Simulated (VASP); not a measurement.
# In2SbN3 (P4/mmm) in VASP: relaxation of cell and atoms with PBE

Aim: the relaxation of cell and atoms of In2SbN3 with PBE.

Program: VASP 6.6.1. These are calculated values, not measurements. Logs are shortened: lines on timing, memory, paths and dates and some standing lists are left out, and cuts for length are marked.

## 1. The cell of the first run

It takes space group P4/mmm (No. 123, tetragonal). Conventional cell: a = 4.309 Å, b = 4.309 Å, c = 6.223 Å, α = 90.00°, β = 90.00°, γ = 90.00°. Within 2.4 Å of In (site symmetry 4mm) lie 1 N at 1.78 Å. Within 2.9 Å of Sb (site symmetry 4/mmm) lie 4 N at 2.15 Å. N (site symmetry 4/mmm) has 2 In at 1.78 Å and 4 N at 2.15 Å within 2.4 Å. Within 2.9 Å of N (site symmetry mmm) lie 2 Sb at 2.15 Å and 2 N at 2.15 Å and 4 In at 2.79 Å.

The cell was generated, and may not be a known phase.

## 2. Relaxation of cell and atoms, PBE

Input file INCAR:

```
ALGO = Normal
EDIFF = 1E-7
EDIFFG = -0.08
ENCUT = 600
GGA = PE
GGA_COMPAT = F
IBRION = 2
ISIF = 3
ISMEAR = 0
LASPH = T
LCHARG = F
LREAL = F
LWAVE = F
NELM = 120
NELMIN = 4
NSW = 36
PREC = Accurate
SIGMA = 0.15
```

Input file KPOINTS:

```
k-points
0
Gamma
  3 3 2
```

Input file POSCAR:

```
In2SbN3
1.0
    4.3087329300      0.0000000000      0.0000000000
    0.0000000000      4.3087329300      0.0000000000
    0.0000000000      0.0000000000      6.2232167200
In Sb N
2 1 3
Direct
    0.0000000000      0.0000000000      0.2145552700
    0.0000000000      0.0000000000      0.7854447300
    0.5000000000      0.5000000000      0.5000000000
    0.0000000000      0.0000000000      0.5000000000
    0.0000000000      0.5000000000      0.5000000000
    0.5000000000      0.0000000000      0.5000000000
```

Potentials or basis: VASP PAW PBE potentials, release 64 (In_d, Sb, N).

On the command line:

```sh
$ cat potpaw_PBE.64/In_d/POTCAR potpaw_PBE.64/Sb/POTCAR potpaw_PBE.64/N/POTCAR > POTCAR
$ mpirun -np 1 vasp_std > vasp.out
```

OUTCAR:

```text
EDIFF = 1E-7
   EDIFFG = -0.08
   ENCUT = 600
   GGA = PE
   IBRION = 2
   ISIF = 3
   ISMEAR = 0
   LASPH = T
   LREAL = F
   NELM = 120
   NELMIN = 4
   NSW = 36
   PREC = Accurate

 ion  position               nearest neighbor table
   1  0.000  0.000  0.215-   4 1.78   2 2.67   5 2.79   6 2.79   5 2.79   6 2.79   3 3.53   3 3.53
                             3 3.53   3 3.53   2 3.55
   2  0.000  0.000  0.785-   4 1.78   1 2.67   5 2.79   6 2.79   5 2.79   6 2.79   3 3.53   3 3.53
                             3 3.53   3 3.53   1 3.55
   3  0.500  0.500  0.500-   5 2.15   6 2.15   6 2.15   5 2.15   1 3.53   2 3.53   1 3.53   1 3.53
                             2 3.53   2 3.53   1 3.53   2 3.53
   4  0.000  0.000  0.500-   1 1.78   2 1.78
   5  0.000  0.500  0.500-   3 2.15   3 2.15   1 2.79   1 2.79   2 2.79   2 2.79
   6  0.500  0.000  0.500-   3 2.15   3 2.15   1 2.79   2 2.79   1 2.79   2 2.79

  LATTYP: Found a simple tetragonal cell.
 ALAT       =     4.3087329300
 C/A-ratio  =     1.4443263997

  Lattice vectors:

 A1 = (   4.3087329300,   0.0000000000,   0.0000000000)
 A2 = (   0.0000000000,   4.3087329300,   0.0000000000)
 A3 = (   0.0000000000,   0.0000000000,   6.2232167200)

Analysis of symmetry for initial positions (statically):
=====================================================================
 Subroutine PRICEL returns:
 Original cell was already a primitive cell.

 Routine SETGRP: Setting up the symmetry group for a
 simple tetragonal supercell.

 Subroutine GETGRP returns: Found 16 space group operations
 (whereof 16 operations were pure point group operations)
 out of a pool of 16 trial point group operations.

The static configuration has the point symmetry D_4h.

Analysis of symmetry for dynamics (positions and initial velocities):
=====================================================================
 Subroutine PRICEL returns:
 Original cell was already a primitive cell.

 Routine SETGRP: Setting up the symmetry group for a
 simple tetragonal supercell.

 Subroutine GETGRP returns: Found 16 space group operations
 (whereof 16 operations were pure point group operations)
 out of a pool of 16 trial point group operations.

The dynamic configuration has the point symmetry D_4h.

 Subroutine INISYM returns: Found 16 space group operations
 (whereof 16 operations are pure point group operations),
 and found     1 'primitive' translations

----------------------------------------------------------------------------------------

                                     Primitive cell

  volume of cell :     115.5351

  direct lattice vectors                    reciprocal lattice vectors
     4.308732930  0.000000000  0.000000000     0.232086791  0.000000000  0.000000000
     0.000000000  4.308732930  0.000000000     0.000000000  0.232086791  0.000000000
     0.000000000  0.000000000  6.223216720     0.000000000  0.000000000  0.160688603

  length of vectors
     4.308732930  4.308732930  6.223216720     0.232086791  0.232086791  0.160688603

  position of ions in fractional coordinates (direct lattice)
     0.000000000  0.000000000  0.214555270
     0.000000000  0.000000000  0.785444730
     0.500000000  0.500000000  0.500000000
     0.000000000  0.000000000  0.500000000
     0.000000000  0.500000000  0.500000000
     0.500000000  0.000000000  0.500000000

  ion indices of the primitive-cell ions
   primitive index   ion index
                 1           1
                 2           2
                 3           3
                 4           4
                 5           5
                 6           6

----------------------------------------------------------------------------------------

 KPOINTS: k-points

Automatic generation of k-mesh.
 Grid dimensions read from file:
 generate k-points for:    3    3    2

 Generating k-lattice:

  Cartesian coordinates                     Fractional coordinates (reciprocal lattice)
     0.077362264  0.000000000  0.000000000     0.333333333  0.000000000  0.000000000
     0.000000000  0.077362264  0.000000000     0.000000000  0.333333333  0.000000000
     0.000000000  0.000000000  0.080344301     0.000000000  0.000000000  0.500000000

  Length of vectors
     0.077362264  0.077362264  0.080344301

  Shift w.r.t. Gamma in fractional coordinates (k-lattice)
     0.000000000  0.000000000  0.000000000

 Subroutine IBZKPT returns following result:
 ===========================================

 Found      6 irreducible k-points:

 Following reciprocal coordinates:
            Coordinates               Weight
  0.000000  0.000000  0.000000      1.000000
  0.333333  0.000000  0.000000      4.000000
  0.333333  0.333333  0.000000      4.000000
  0.000000  0.000000  0.500000      1.000000
  0.333333  0.000000  0.500000      4.000000
  0.333333  0.333333  0.500000      4.000000
   k-points           NKPTS =      6   k-points in BZ     NKDIM =      6   number of bands    NBANDS=     27
   number of dos      NEDOS =    301   number of ions     NIONS =      6
   total plane-waves  NPLWV =  64800
   dimension x,y,z NGX =    36 NGY =   36 NGZ =   50
   dimension x,y,z NGXF=    72 NGYF=   72 NGZF=  100
   ions per type =               2   1   3
   NGX,Y,Z   is equivalent  to a cutoff of  13.89, 13.89, 13.36 a.u.
   NGXF,Y,Z  is equivalent  to a cutoff of  27.78, 27.78, 26.71 a.u.
 SYSTEM =  unknown system
   PREC   = accura    normal or accurate (medium, high low for compatibility)
   ISTART =      0    job   : 0-new  1-cont  2-samecut
   ICHARG =      2    charge: 1-file 2-atom 10-const
   ISPIN  =      1    spin polarized calculation?
   LNONCOLLINEAR =      F non collinear calculations
   LSORBIT =      F    spin-orbit coupling
   LASPH  =      T    aspherical Exc in radial PAW
   ENCUT  =  600.0 eV  44.10 Ry    6.64 a.u.   8.61  8.61 12.43*2*pi/ulx,y,z
   NELM   =    120;   NELMIN=  4; NELMDL= -5     # of ELM steps
   EDIFF  = 0.1E-06   stopping-criterion for ELM
   LREAL  =      F    real-space projection
   EDIFFG = -.8E-01   stopping-criterion for IOM
   NSW    =     36    number of steps for IOM
   IBRION =      2    ionic relax: 0-MD 1-quasi-New 2-CG
   NFREE  =      1    steps in history (QN), initial steepest desc. (CG)
   ISIF   =      3    stress and relaxation
   ISYM   =      2    0-nonsym 1-usesym 2-fastsym
   POTIM  = 0.5000    time-step for ionic-motion
   TEBEG  =    0.0;   TEEND  =   0.0 temperature during run
   PSTRESS=    0.0 pullay stress
   NELECT =      46.0000    total number of electrons
   NUPDOWN=      -1.0000    fix difference up-down
   EMIN   =  10.00;   EMAX   =-10.00  energy-range for DOS
   EFERMI =   0.00;   METHOD = LEGACY
   ISMEAR =     0;   SIGMA  =   0.15  broadening in eV -4-tet -1-fermi 0-gaus
   EFERMI_NEDOS =   21; number of points for ismear=-14 and -15
   IALGO  =     38    algorithm
   IMIX   =      4    mixing-type and parameters
     AMIX     =   0.40;   BMIX     =  1.00
     AMIX_MAG =   1.60;   BMIX_MAG =  1.00
  volume/ion in A,a.u.               =      19.26       129.94
  Fermi-wavevector in a.u.,A,eV,Ry     =   1.204359  2.275909 19.734998  1.450481
  Thomas-Fermi vector in A             =   2.340087
   LORBIT       =      0    0 simple, 1 ext, 2 COOP (PROOUT), +10 PAW based schemes
   GGA     = PE    functional components
   LHFCALC =     F    Hartree Fock is set to
   AEXX    =    0.0000 exact exchange contribution
   IVDW    =     0    specifies the selected vdW correction
   LEPSILON=     F    determine dielectric tensor
   LRPA    =     F    only Hartree local field effects (RPA)
 conjugate gradient relaxation of ions
 non-spin polarized calculation
 Gauss-broadening in eV      SIGMA  =   0.15
  energy-cutoff  :      600.00
  volume of cell :      115.54
 maximum number of plane-waves:      3897
 NGX is ok and might be reduce to    36

--------------------------------------- Ionic step        1  -------------------------------------------

 number of electron      46.0000000 magnetization

 Free energy of the ion-electron system (eV)
  ---------------------------------------------------
  ext. energy  EPLUGINS =         0.00000000
  ---------------------------------------------------
  free energy    TOTEN  =       -22.51680479 eV

  energy without entropy =      -22.44074035  energy(sigma->0) =      -22.47877257

 E-fermi :   6.2404     XC(G=0):  -9.5798

 val. band max:        6.2105113989   @ k =   0.3333   0.3333   0.0000
 cond. band min:       6.3607090126   @ k =   0.3333   0.3333   0.5000
 fundamental gap:      0.1501976137
 Fermi energy:         6.2404079065

 k-point     1 :       0.0000    0.0000    0.0000
  band No.  band energies     occupation
      1     -13.0123      2.00000
      2      -9.8312      2.00000
      3      -9.5728      2.00000
      4      -9.3265      2.00000
      5      -9.3265      2.00000
      6      -9.1510      2.00000
[... 282 lines left out ...]
  FREE ENERGIE OF THE ION-ELECTRON SYSTEM (eV)
  ---------------------------------------------------
  free  energy   TOTEN  =       -24.6417061424 eV

  energy  without entropy=      -24.5475727855  energy(sigma->0) =      -24.59463946

[... ionic steps 4 to 11 ...]

--------------------------------------- Ionic step       12  -------------------------------------------

 number of electron      45.9999990 magnetization

------------------------ aborting loop because EDIFF is reached ----------------------------------------

  FORCE on cell =-STRESS in cart. coord.  units (eV):
  Direction    XX          YY          ZZ          XY          YZ          ZX
  --------------------------------------------------------------------------------------
  -------------------------------------------------------------------------------------
  Total       -0.7182051     -0.7182051     -0.3938285      0.0000000      0.0000000     -0.0000000
  in kB       -7.6907858     -7.6907858     -4.2172502      0.0000000      0.0000000     -0.0000000
  external PRESSURE =      -6.5329406 kB  Pullay stress =       0.0000000 kB
[... 65 lines left out ...]
  energy  without entropy=      -25.4631420196  energy(sigma->0) =      -25.48729019

--------------------------------------- Ionic step       14  -------------------------------------------

 number of electron      45.9999982 magnetization

 Free energy of the ion-electron system (eV)
  ---------------------------------------------------
  ext. energy  EPLUGINS =         0.00000000
  ---------------------------------------------------
  free energy    TOTEN  =       -25.51296805 eV

  energy without entropy =      -25.46305967  energy(sigma->0) =      -25.48801386

 E-fermi :   4.1009     XC(G=0):  -8.4113

 val. band max:        4.0899442645   @ k =   0.3333   0.3333   0.0000
 cond. band min:       4.3551674227   @ k =   0.3333   0.3333   0.5000
 fundamental gap:      0.2652231582
 Fermi energy:         4.1009262428

 k-point     1 :       0.0000    0.0000    0.0000
  band No.  band energies     occupation
      1     -13.7692      2.00000
      2     -10.6109      2.00000
      3     -10.5742      2.00000
      4     -10.5424      2.00000
      5     -10.5088      2.00000
      6     -10.5066      2.00000
[... 202 lines left out ...]
  FREE ENERGIE OF THE ION-ELECTRON SYSTEM (eV)
  ---------------------------------------------------
  free  energy   TOTEN  =       -25.5129680505 eV

  energy  without entropy=      -25.4630596681  energy(sigma->0) =      -25.48801386

 reached required accuracy - stopping structural energy minimisation
```

Wall time 6.8 min (1 thread of Intel Xeon 8481C, shared host); peak memory 0.26 GiB.

Results:

* Free energy: -25.5130 eV
* Relaxed volume: 24.60 Å³/atom
* Relaxed cell: a = 4.236 Å, b = 4.236 Å, c = 8.224 Å, α = 90.00°, β = 90.00°, γ = 90.00°
* Space group after relaxing (to 0.1 Å): P4/mmm (No. 123)
* Energy gained by relaxing: 499.4 meV/atom
* Ionic steps: 14
* Pressure after relaxing: 0.0 GPa
* Largest force after relaxing: 0.003 eV/Å
* Band gap on the k mesh: 0.02 eV

Forces on the atoms (eV/Å):
```
In   0.000  0.000 -0.003
In   0.000  0.000  0.003
Sb   0.000  0.000  0.000
N    0.000  0.000  0.000
N    0.000  0.000  0.000
N    0.000  0.000  0.000
```

Stress tensor (GPa, compression positive):
```
-0.17  0.00  0.00
 0.00 -0.17  0.00
 0.00  0.00  0.46
```

Step by step:
```
step  energy change (eV)  largest force (eV/Å)  pressure (GPa)  volume (Å³)
   1              0.0000                7.3711           20.55       115.54
   2             -0.2922                5.1188           -5.56       160.27
   3             -2.1249                2.4976            0.23       132.84
   4             -2.1411                2.3137            0.73       131.87
   5             -2.1507                2.0607            1.43       130.64
   6             -2.4813                0.6528           -0.58       135.97
   7             -2.5239                0.5958           -0.31       137.29
   8             -2.6572                0.4078           -0.17       139.90
   9             -2.8929                0.1592            0.02       144.94
  10             -2.9229                0.2816           -1.51       154.35
  11             -2.9916                0.1501           -0.72       149.98
  12             -2.9911                0.1409           -0.65       149.62
  13             -2.9946                0.0840            0.44       146.50
  14             -2.9962                0.0032            0.04       147.59
```

Final structure:
```yaml
crystal:
  lattice:
    - [4.23631, 0.00000, 0.00000]
    - [0.00000, 4.23631, 0.00000]
    - [0.00000, 0.00000, 8.22378]
  atoms:
    - { symbol: In, position: [0.00000, 0.00000, 0.22439] }
    - { symbol: In, position: [0.00000, 0.00000, 0.77561] }
    - { symbol: Sb, position: [0.50000, 0.50000, 0.50000] }
    - { symbol: N, position: [0.00000, 0.00000, 0.50000] }
    - { symbol: N, position: [0.00000, 0.50000, 0.50000] }
    - { symbol: N, position: [0.50000, 0.00000, 0.50000] }
```

Caveat: the k points lie up to 0.49 Å⁻¹ apart in the final cell; the volume moved by over 15 % at a fixed basis, so the end points are rough; the smearing spreads over this small gap; semilocal functionals underestimate gaps, and a narrow one can read as zero; spin-orbit coupling is left out, which moves the levels of the heavy elements. A k mesh can miss the band edges.

The gap in the log of VASP goes by the Fermi energy; the results here count the filled bands.